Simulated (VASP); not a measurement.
# Y (P6_3/mmc) in VASP: further runs, part 2 of 2

VASP 6.6.1. Earlier steps stand in the parts before.

### Step 4. Single point, PBEsol

This run uses another cell than the first one, of 30.67 Å³/atom.

File INCAR:

```
PREC = Accurate
ENCUT = 520
EDIFF = 1E-6
ISMEAR = -1
SIGMA = 0.1
LREAL = False
LASPH = True
NELM = 100
ALGO = Normal
ISIF = 2
LWAVE = False
LCHARG = False
GGA = PS
NBANDS = 18
```

File KPOINTS:

```
regular mesh
0
Gamma
  16 16 8
```

File POSCAR:

```
Y
1.0
    3.5661930332      0.0000000000      0.0000000000
   -1.7830965166      3.0884137616      0.0000000000
    0.0000000000      0.0000000000      5.5686445817
Y
2
Direct
    0.3333333333      0.6666666667      0.2500000000
    0.6666666667      0.3333333333      0.7500000000
```

Potentials or basis: VASP PAW PBE potentials, release 64 (Y_sv).

Run with:

```console
$ cat potpaw_PBE.64/Y_sv/POTCAR > POTCAR
$ mpirun -np 1 vasp_std > vasp.out
```

OUTCAR:

```text
PREC = Accurate
   ENCUT = 520
   EDIFF = 1E-6
   ISMEAR = -1
   LREAL = False
   LASPH = True
   NELM = 100
   ISIF = 2
   GGA = PS

 ion  position               nearest neighbor table
   1  0.333  0.667  0.250-   2 3.46   2 3.46   2 3.46   2 3.46   2 3.46   2 3.46
   2  0.667  0.333  0.750-   1 3.46   1 3.46   1 3.46   1 3.46   1 3.46   1 3.46

  LATTYP: Found a hexagonal cell.
 ALAT       =     3.5661930332
 C/A-ratio  =     1.5615095789

  Lattice vectors:

[... 691 lines left out ...]
 [... further k-points ...]

------------------------ aborting loop because EDIFF is reached ----------------------------------------

  FORCE on cell =-STRESS in cart. coord.  units (eV):
  Direction    XX          YY          ZZ          XY          YZ          ZX
  --------------------------------------------------------------------------------------
  -------------------------------------------------------------------------------------
  Total        0.3282506      0.3282506      0.3335620      0.0000000      0.0000000      0.0000000
  in kB        8.5748461      8.5748461      8.7135948      0.0000000      0.0000000      0.0000000
  external PRESSURE =       8.6210956 kB  Pullay stress =       0.0000000 kB

 VOLUME and BASIS-vectors are now :
 -----------------------------------------------------------------------------
  energy-cutoff  :      520.00
  volume of cell :       61.33
      direct lattice vectors                 reciprocal lattice vectors
     3.566193033  0.000000000  0.000000000     0.280411069  0.161895406  0.000000000
    -1.783096517  3.088413762  0.000000000     0.000000000  0.323790812  0.000000000
     0.000000000  0.000000000  5.568644582     0.000000000  0.000000000  0.179576912

 POSITION                                       TOTAL-FORCE (eV/Angst)
 -----------------------------------------------------------------------------------
     -0.00000      2.05894      1.39216        -0.000000     -0.000000      0.000000
      1.78310      1.02947      4.17648         0.000000      0.000000      0.000000
 -----------------------------------------------------------------------------------
    total drift:                               -0.000000      0.000000     -0.000000

  FREE ENERGIE OF THE ION-ELECTRON SYSTEM (eV)
  ---------------------------------------------------
  free  energy   TOTEN  =       -13.6968258707 eV

  energy  without entropy=      -13.5816230493  energy(sigma->0) =      -13.63922446
```

OSZICAR:

```text
N       E                     dE             d eps       ncg     rms          rms(c)
DAV:   1     0.870873191313E+02    0.87087E+02   -0.11336E+04  5400   0.117E+03
DAV:   2    -0.670624030188E+01   -0.93794E+02   -0.92181E+02  6722   0.260E+02
DAV:   3    -0.138780930354E+02   -0.71719E+01   -0.71195E+01  9246   0.431E+01
DAV:   4    -0.141074982283E+02   -0.22941E+00   -0.22924E+00  6730   0.756E+00
DAV:   5    -0.141135719797E+02   -0.60738E-02   -0.60723E-02  7582   0.924E-01    0.346E+01
DAV:   6    -0.137646770418E+02    0.34889E+00   -0.43584E-01  5918   0.402E+00    0.214E+01
DAV:   7    -0.137101350912E+02    0.54542E-01   -0.85642E-01  7454   0.510E+00    0.181E+00
DAV:   8    -0.136971049546E+02    0.13030E-01   -0.14283E-01  6644   0.221E+00    0.671E-01
DAV:   9    -0.136968004422E+02    0.30451E-03   -0.43593E-03  6960   0.409E-01    0.255E-01
DAV:  10    -0.136968314783E+02   -0.31036E-04   -0.95918E-04  6166   0.261E-01    0.127E-01
DAV:  11    -0.136968284676E+02    0.30107E-05   -0.59058E-05  7958   0.554E-02    0.418E-02
DAV:  12    -0.136968253546E+02    0.31129E-05   -0.10416E-05  6062   0.262E-02    0.256E-02
DAV:  13    -0.136968258707E+02   -0.51607E-06   -0.24216E-06  4986   0.143E-02
   1 F= -.13696826E+02 E0= -.13639224E+02  d E =-.115203E+00
```

stdout:

```text
POSCAR found type information on POSCAR Y
 POSCAR found :  1 types and       2 ions
 scaLAPACK will be used
 -----------------------------------------------------------------------------
|                                                                             |
|                                                                             |
|     You enforced a specific xc type in the INCAR file but a different       |
|     I HOPE YOU KNOW WHAT YOU ARE DOING!                                     |
|                                                                             |
 -----------------------------------------------------------------------------

 LDA part: xc-table for (Slater+PW92), standard interpolation
 POSCAR, INCAR and KPOINTS ok, starting setup
 FFT: planning ... GRIDC
 FFT: planning ... GRID_SOFT
 FFT: planning ... GRID
 WAVECAR not read
 entering main loop
```

Wall time 65 s (1 thread of Intel Xeon 6975P-C (Granite Rapids), shared host); peak memory 0.3 GiB.

Results:

```yaml
Free_energy: -13.6968 eV
Pressure: 0.9 GPa
Band_gap_on_the_k_mesh: zero (bands 11 and 12 overlap by 1.61 eV)
```

Levels at points of the mesh, in eV from the Fermi level:
```
           k point  band 7  band 8  band 9  band 10  band 11  band 12  band 13  band 14  band 15  band 16
(0.00, 0.00, 0.00)  -22.10  -22.06   -4.80    -1.97     1.16     1.79     1.79     2.16     2.46     2.46
(0.50, 0.00, 0.00)  -22.26  -22.17   -1.71    -1.32    -0.92     0.01     1.48     1.53     2.22     5.37
(0.00, 0.00, 0.50)  -22.16  -22.16   -3.27    -3.27     1.00     1.00     1.70     1.70     1.70     1.70
(0.50, 0.00, 0.50)  -22.25  -22.25   -1.76    -1.76     0.06     0.06     1.58     1.58     2.91     2.91
```

Caveat: the PAW data sets were made with another functional, which shifts forces and pressure a little.

### Step 5. Single point, PBEsol

This run uses another cell than the first one, of 31.37 Å³/atom.

File INCAR:

```
PREC = Accurate ; ENCUT = 520
EDIFF = 1E-7 ; ISMEAR = -1
SIGMA = 0.1 ; LREAL = F
LASPH = T ; NELM = 100
ALGO = Normal ; ISIF = 2
LWAVE = F ; LCHARG = T
GGA = PS ; LELF = T
LVHAR = T ; NBANDS = 18
```

KPOINTS is that of step 4.

File POSCAR:

```
Y
1.0
    3.5919920906      0.0000000000      0.0000000000
   -1.7959960453      3.1107564006      0.0000000000
    0.0000000000      0.0000000000      5.6140835325
Y
2
Direct
    0.3333333333      0.6666666667      0.2500000000
    0.6666666667      0.3333333333      0.7500000000
```

Potentials or basis: VASP PAW PBE potentials, release 64 (Y_sv).

Run with:

```console
$ cat potpaw_PBE.64/Y_sv/POTCAR > POTCAR
$ mpirun -np 1 vasp_std > vasp.out
```

OUTCAR:

```text
PREC = Accurate
   ENCUT = 520
   EDIFF = 1E-7
   ISMEAR = -1
   LREAL = F
   LASPH = T
   NELM = 100
   ISIF = 2
   GGA = PS

 ion  position               nearest neighbor table
   1  0.333  0.667  0.250-   2 3.49   2 3.49   2 3.49   2 3.49   2 3.49   2 3.49
   2  0.667  0.333  0.750-   1 3.49   1 3.49   1 3.49   1 3.49   1 3.49   1 3.49

  LATTYP: Found a hexagonal cell.
 ALAT       =     3.5919920906
 C/A-ratio  =     1.5629442913

  Lattice vectors:

 A1 = (   3.5919920906,   0.0000000000,   0.0000000000)
 A2 = (  -1.7959960453,   3.1107564006,   0.0000000000)
 A3 = (   0.0000000000,   0.0000000000,   5.6140835325)

Analysis of symmetry for initial positions (statically):
=====================================================================
 Subroutine PRICEL returns:
 Original cell was already a primitive cell.

 Routine SETGRP: Setting up the symmetry group for a
 hexagonal supercell.

 Subroutine GETGRP returns: Found 24 space group operations
 (whereof 12 operations were pure point group operations)
 out of a pool of 24 trial point group operations.

The static configuration has the point symmetry D_3d.
[... 161 lines left out ...]
  energy without entropy =      -13.58286057  energy(sigma->0) =      -13.64148787

 E-fermi :   3.1069     XC(G=0):  -9.7148

 val. band max:        3.1034350494   @ k =   0.4375   0.0000   0.0000
 cond. band min:       3.1325168915   @ k =   0.2500   0.1250   0.1250
 fundamental gap:      0.0290818421
 Fermi energy:         3.1069267602

 k-point     1 :       0.0000    0.0000    0.0000
  band No.  band energies     occupation
      1     -39.3729      2.00000
      2     -39.2810      2.00000
      3     -19.7379      2.00000
      4     -19.1741      2.00000
      5     -19.1741      2.00000
      6     -19.0679      2.00000
[... 481 lines left out ...]
      5     -19.4497      2.00000
      6     -19.3008      2.00000
[... 10 lines left out ...]
     17       7.5910      0.00000
     18       8.3720      0.00000

 [... further k-points ...]

------------------------ aborting loop because EDIFF is reached ----------------------------------------

  FORCE on cell =-STRESS in cart. coord.  units (eV):
  Direction    XX          YY          ZZ          XY          YZ          ZX
  --------------------------------------------------------------------------------------
  -------------------------------------------------------------------------------------
  Total       -0.0343235     -0.0343235     -0.0648705     -0.0000000     -0.0000000      0.0000000
  in kB       -0.8766423     -0.8766423     -1.6568275     -0.0000000     -0.0000000      0.0000000
  external PRESSURE =      -1.1367040 kB  Pullay stress =       0.0000000 kB

 VOLUME and BASIS-vectors are now :
 -----------------------------------------------------------------------------
  energy-cutoff  :      520.00
  volume of cell :       62.73
      direct lattice vectors                 reciprocal lattice vectors
     3.591992091  0.000000000  0.000000000     0.278397050  0.160732611  0.000000000
    -1.795996045  3.110756401  0.000000000     0.000000000  0.321465223  0.000000000
     0.000000000  0.000000000  5.614083532     0.000000000  0.000000000  0.178123463

 POSITION                                       TOTAL-FORCE (eV/Angst)
 -----------------------------------------------------------------------------------
     -0.00000      2.07384      1.40352         0.000000     -0.000000      0.000000
      1.79600      1.03692      4.21056        -0.000000      0.000000      0.000000
 -----------------------------------------------------------------------------------
    total drift:                               -0.000000      0.000000     -0.000000

  FREE ENERGIE OF THE ION-ELECTRON SYSTEM (eV)
  ---------------------------------------------------
  free  energy   TOTEN  =       -13.7001151681 eV

  energy  without entropy=      -13.5828605728  energy(sigma->0) =      -13.64148787
```

OSZICAR:

```text
N       E                     dE             d eps       ncg     rms          rms(c)
DAV:   1     0.889182411738E+02    0.88918E+02   -0.11352E+04  5400   0.117E+03
DAV:   2    -0.664339878869E+01   -0.95562E+02   -0.93898E+02  6744   0.260E+02
DAV:   3    -0.139064904073E+02   -0.72631E+01   -0.72079E+01  9278   0.435E+01
DAV:   4    -0.141308594515E+02   -0.22437E+00   -0.22414E+00  6682   0.748E+00
DAV:   5    -0.141363151497E+02   -0.54557E-02   -0.54543E-02  7682   0.916E-01    0.342E+01
DAV:   6    -0.137744546473E+02    0.36186E+00   -0.44748E-01  5944   0.404E+00    0.211E+01
DAV:   7    -0.137133997045E+02    0.61055E-01   -0.87198E-01  7328   0.513E+00    0.181E+00
DAV:   8    -0.137005154388E+02    0.12884E-01   -0.14932E-01  6598   0.224E+00    0.823E-01
DAV:   9    -0.137000680783E+02    0.44736E-03   -0.44283E-03  7054   0.408E-01    0.331E-01
DAV:  10    -0.137001301554E+02   -0.62077E-04   -0.12124E-03  6024   0.299E-01    0.175E-01
DAV:  11    -0.137001176171E+02    0.12538E-04   -0.66241E-05  8082   0.598E-02    0.233E-02
DAV:  12    -0.137001139525E+02    0.36646E-05   -0.18025E-05  6050   0.361E-02    0.239E-02
DAV:  13    -0.137001150414E+02   -0.10888E-05   -0.42284E-06  5950   0.185E-02    0.261E-03
DAV:  14    -0.137001152466E+02   -0.20529E-06   -0.22099E-07  6410   0.308E-03    0.749E-04
DAV:  15    -0.137001151681E+02    0.78555E-07   -0.17702E-08  3270   0.116E-03
   1 F= -.13700115E+02 E0= -.13641488E+02  d E =-.117255E+00
```

Wall time 68 s (1 thread of Intel Xeon 6975P-C (Granite Rapids), shared host); peak memory 0.3 GiB.

What came out:

- Free energy: -13.7001 eV
- Pressure: -0.1 GPa
- Band gap on the k mesh: zero (bands 11 and 12 overlap by 1.53 eV)

Levels at points of the mesh, in eV from the Fermi level:
| k point | band 7 | band 8 | band 9 | band 10 | band 11 | band 12 | band 13 | band 14 | band 15 | band 16 |
| --- | --- | --- | --- | --- | --- | --- | --- | --- | --- | --- |
| (0.00, 0.00, 0.00) | -22.17 | -22.14 | -4.77 | -1.93 | 1.07 | 1.78 | 1.78 | 2.13 | 2.43 | 2.43 |
| (0.50, 0.00, 0.00) | -22.32 | -22.24 | -1.70 | -1.27 | -0.88 | -0.03 | 1.47 | 1.49 | 2.17 | 5.25 |
| (0.00, 0.00, 0.50) | -22.23 | -22.23 | -3.27 | -3.27 | 0.98 | 0.98 | 1.69 | 1.69 | 1.69 | 1.69 |
| (0.50, 0.00, 0.50) | -22.31 | -22.31 | -1.73 | -1.73 | 0.07 | 0.07 | 1.51 | 1.51 | 2.86 | 2.86 |

Caveat: the PAW data sets were made with another functional, which shifts forces and pressure a little.

### Step 6. Summary

```csv
cell,gap on the mesh (eV),pressure (GPa)
"a = 3.491, b = 3.491, c = 5.465 Å, angles 90.0, 90.0, 120.0°, 2 atoms",none,3.8
"a = 3.540, b = 3.540, c = 5.531 Å, angles 90.0, 90.0, 120.0°, 2 atoms",none,1.8
"a = 3.566, b = 3.566, c = 5.569 Å, angles 90.0, 90.0, 120.0°, 2 atoms",none,0.9
"a = 3.592, b = 3.592, c = 5.614 Å, angles 90.0, 90.0, 120.0°, 2 atoms",none,-0.1
```

Alike in all rows: task single point; level PBEsol; potentials or basis VASP PAW PBE potentials, release 64 (Y_sv); no spin polarisation; k mesh 16 × 16 × 8; cutoff (eV) 520; smearing fermi-dirac 0.1 eV.

Caveats: the PAW data sets were made with another functional, which shifts forces and pressure a little; the cell stands under pressure (at least some runs).

Absolute energies hang on the potentials; compare differences alone.

The gap in the log of VASP goes by the Fermi energy; the results here count the filled bands.